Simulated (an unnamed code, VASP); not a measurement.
## One calculation of BaTe, two programs

Contents of INCAR:

```
SYSTEM = BaTe
PREC = Accurate ; ENCUT = 520
EDIFF = 1E-8 ; ISMEAR = -1
SIGMA = 0.05 ; LREAL = .False.
LASPH = .True. ; NELM = 60
ALGO = Normal ; ISIF = 2
LWAVE = .False. ; LCHARG = .False.
GGA = PS ; LEFG = .True.
NBANDS = 15
```

Contents of KPOINTS:

```
Automatic mesh
0
Gamma
  10 10 10
  0 0 0
```

File POSCAR:

```
BaTe
1.0
    0.0000000000      3.4100000000      3.4100000000
    3.4100000000      0.0000000000      3.4100000000
    3.4100000000      3.4100000000      0.0000000000
Ba Te
1 1
Direct
    0.0000000000      0.0000000000      0.0000000000
    0.5000000000      0.5000000000      0.5000000000
```

Input for the unnamed code:

```yaml
crystal:
  lattice:
    - [0.0, 3.41, 3.41]
    - [3.41, 0.0, 3.41]
    - [3.41, 3.41, 0.0]
  atoms:
    - { symbol: Ba, position: [0.0, 0.0, 0.0] }
    - { symbol: Te, position: [0.5, 0.5, 0.5] }
kpoints:
  mp_grid: { grid: [10, 10, 10] }
  band_path:
    path:
      - [0.0, 0.0, 0.0]
      - [0.5, 0.0, 0.5]
      - [0.625, 0.25, 0.625]
      - [0.375, 0.375, 0.75]
      - [0.0, 0.0, 0.0]
      - [0.5, 0.5, 0.5]
      - [0.5, 0.25, 0.75]
      - [0.5, 0.0, 0.5]
    npoints: 14
scf:
  occupations: { method: fermi_dirac, width: 0.05 }
hamiltonian:
  xc: pbesol
  pseudopotentials: { kind: paw }
output:
  forces: true
  stress: true
  eigenvalues: true
  efg: { contact_densities: true }
  populations: true
  bader: true
  dos: { projected: true, de: 0.2, e_range: [-14, 8] }
  write_density: true
  write_potential: true
  elf: true
  volumetric_format: npy
```

Alike in both runs: task electric field gradients; functional PBEsol; k mesh 10 × 10 × 10; occupations fermi-dirac, width 0.05 eV; no spin polarisation.

|  | VASP | unnamed code |
| --- | --- | --- |
| version | VASP 6.6.1 | unnamed code |
| potentials or method | VASP PAW PBE potentials, release 64 (Ba_sv, Te) | PAW with the unnamed code's default frozen-core files, scalar-relativistic |
| plane-wave cutoff (eV) | 520 | 420 |
| valence electrons in the cell | 16 | 26 |

The unnamed code gave:

```
pressure (GPa) : 1.9
```

Task: What did VASP give for the same quantities?

Result: Pressure (GPa): 2.4.

VASP's potentials were made for PBE, not for PBEsol. The functional is the same, so the differences come from potentials, cutoffs and numerics. VASP's potentials hold 16 valence electrons a cell and the unnamed code's 26, so a difference there can come from the potentials and not from the codes.

Spin-orbit coupling is off throughout.

Time and hardware:

- unnamed code: 14 s of wall time on 1 thread of an Intel Xeon Platinum 8488C (Sapphire Rapids), started by `dft run input.yaml --threads 1 --pin off --max-ram 3072MiB --backend cpu --events-out ev --progress --plain --runs-dir out`.

Each time is that of a single run on a host shared with other jobs, which can slow it. A run may also have computed things that aren't shown. The unnamed code was a development build. These times show the scale of the cost.
